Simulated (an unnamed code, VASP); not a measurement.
**AlIn2Sb2As: VASP beside the unnamed code**

```
Al In Sb As
1.0
     4.26425    0.00000    0.00000
     0.00000    4.26425    0.00000
     0.00000    0.00000    7.53988
Al In Sb As
1 2 2 1
Cartesian
  2.1321 2.1321 0.0000
  0.0000 2.1321 0.0000
  2.1321 0.0000 0.0000
  0.0000 0.0000 1.8286
  0.0000 0.0000 5.7113
  2.1321 2.1321 3.7699
```

Change from the starting cell: species swapped into the Sr2CuSeO2 type (P4/mmm, No. 123).

Alike in both runs: task relaxation of cell and atoms; functional PBE; k mesh 4 × 4 × 2; occupations gaussian, width 0.1 eV; no spin polarisation.

```csv
,VASP,unnamed code
version,VASP 6.6.1,unnamed code
potentials or method,"VASP PAW PBE potentials, release 64 (Al, In_d, Sb_d_GW, As_d)","scalar-relativistic, plane waves, PAW"
plane-wave cutoff (eV),510,420
valence electrons in the cell,74,74
```

```csv
,VASP,unnamed code,unnamed code less VASP
"gap on the k mesh at the Fermi level, each at its own relaxed structure (eV)",none,none,-
relaxed volume (Å³/atom),29.93,30.21,+0.280
relaxed length of the cell vector where the two differ most in proportion (Å),5.240,5.261,+0.0214
```

A gap of «none» marks a metal or a gap that the smearing closes.

The k mesh is coarse, so the values compare programs but aren't converged. Spin-orbit coupling is off throughout. Noted on VASP's run: the volume moved by over 15 %.

Cost of the runs:

|  | VASP | unnamed code |
| --- | --- | --- |
| wall time | not given | 65 s |
| run on | 1 core | 1 thread |
| processor | Intel Xeon Platinum 8259CL (Skylake/Cascade Lake) | Arm Neoverse V2 |
| launch command | `mpirun -np 1 vasp_std > vasp.out` | `dft run input.yaml --threads 1 --pin off --max-ram 2560MiB --backend cpu --events-out ev --progress --plain --runs-dir out` |

Each run was timed once on a host shared with other jobs, which can slow it. The unnamed code's time covers its whole relaxation, of 12 steps. The unnamed code was a development build.
